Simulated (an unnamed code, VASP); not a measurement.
**S: VASP beside the unnamed code**

```
S
1.0
    -2.46935    2.46935    2.32516
     2.46935   -2.46935    2.32516
     2.46935    2.46935   -2.32516
S
3
Direct
  0.75000 0.25000 0.50000
  0.25000 0.75000 0.50000
  0.50000 0.50000 0.00000
```

Alike in both runs: functional PBE; k mesh 6 × 6 × 6; occupations gaussian, width 0.1 eV; no spin polarisation.

The unnamed code relaxed the structure, and its values are those at the end. VASP's run is a single point on that final structure, the one shown.

```csv
,VASP,unnamed code
version,VASP 6.6.1,unnamed code
potentials or method,"VASP PAW PBE potentials, release 64 (S)","scalar-relativistic, plane waves, PAW"
plane-wave cutoff (eV),520,420
valence electrons in the cell,18,18
```

The unnamed code gave:

| Property | Result |
| --- | --- |
| gap on the k mesh at the Fermi level (eV) | none |
| pressure (GPa) | 0.0 |

Q: Estimate VASP's values.

A: gap on the k mesh at the Fermi level (eV): none; pressure (GPa): -0.1.

A gap of «none» marks a metal or a gap that the smearing closes. The functional is the same, so the differences come from potentials, cutoffs and numerics.

How long it took:

- unnamed code: 12 s of wall time on 1 thread of an Arm Neoverse N1, started by `dft run input.yaml --threads 1 --pin off --max-ram 2560MiB --backend cpu --events-out ev --progress --plain --runs-dir out`.

Each time is that of a single run on a shared host, so it is rough. The unnamed code's time covers its whole relaxation, of 5 steps. The unnamed code was a development build. These times show the scale of the cost.
